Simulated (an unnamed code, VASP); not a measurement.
## SnO in VASP and in the unnamed code

Contents of INCAR:

```
SYSTEM = SnO
PREC = Accurate
ENCUT = 520
EDIFF = 1E-7
ISMEAR = 0
SIGMA = 0.15
LREAL = .FALSE.
LASPH = .TRUE.
NELM = 80
ALGO = Normal
ISIF = 2
LWAVE = .FALSE.
LCHARG = .FALSE.
NBANDS = 28
```

File KPOINTS:

```
Automatic mesh
0
G
  10 10 8
  0 0 0
```

The input POSCAR:

```
SnO
1.0
    3.7657594054      0.0000000000      0.0000000000
    0.0000000000      3.7657594054      0.0000000000
    0.0000000000      0.0000000000      4.4234000000
Sn O
2 2
Direct
    0.0000000000      0.5000000000      0.2455950842
    0.5000000000      0.0000000000      0.7544049158
    0.0000000000      0.0000000000      0.0000000000
    0.5000000000      0.5000000000      0.0000000000
```

Input for the unnamed code:

```yaml
crystal:
  lattice:
    - [3.7657594054, 0.0, 0.0]
    - [0.0, 3.7657594054, 0.0]
    - [0.0, 0.0, 4.4234]
  atoms:
    - { symbol: Sn, position: [0.0, 0.5, 0.2455950842] }
    - { symbol: Sn, position: [0.5, 0.0, 0.7544049158] }
    - { symbol: O, position: [0.0, 0.0, 0.0] }
    - { symbol: O, position: [0.5, 0.5, 0.0] }
basis:
  ecutwfc: 520.0
kpoints:
  mp_grid: { grid: [10, 10, 8] }
hamiltonian:
  xc: lda
  pseudopotentials: { kind: paw, paw: { folder: soft_1 } }
scf:
  occupations: { method: gaussian, width: 0.15 }
output:
  forces: true
  stress: true
  eigenvalues: true
```

Alike in both runs: task single point; functional LDA; k mesh 10 × 10 × 8; occupations gaussian, width 0.15 eV; no spin polarisation.

```csv
,VASP,unnamed code
version,VASP 6.6.1,unnamed code
potentials or method,"VASP PAW LDA potentials, release 64 (Sn_d, O), cutoff 520 eV","scalar-relativistic, plane waves, PAW"
valence electrons in the cell,40,40
```

|  | VASP | unnamed code | unnamed code less VASP |
| --- | --- | --- | --- |
| gap on the k mesh at the Fermi level (eV) | none | none | - |
| pressure (GPa) | 5.7 | 5.1 | -0.64 |
| traceless stress, the component that is largest in VASP (GPa) | 1.74 | 1.80 | +0.056 |
| rms of the force components (eV/Å) | 0.433 | 0.372 | -0.0614 |

LDA's correlation is that of Perdew and Zunger in VASP and of Perdew and Wang (1992) in the unnamed code. Atom by atom the forces differ by 0.061 eV/Å (rms over components). A gap of «none» marks a metal or a gap that the smearing closes.

Cost of the runs:

- unnamed code: 11 s of wall time on 1 thread of an AMD EPYC 7R43 (Zen 3), started by `dft run input.yaml --threads 1 --pin off --max-ram 2048MiB --backend cpu --events-out ev --progress --plain --runs-dir out`.

Each run was timed once on a shared host, so it is rough. A run may also have computed things that aren't shown. The unnamed code was a development build. These times show the scale of the cost.
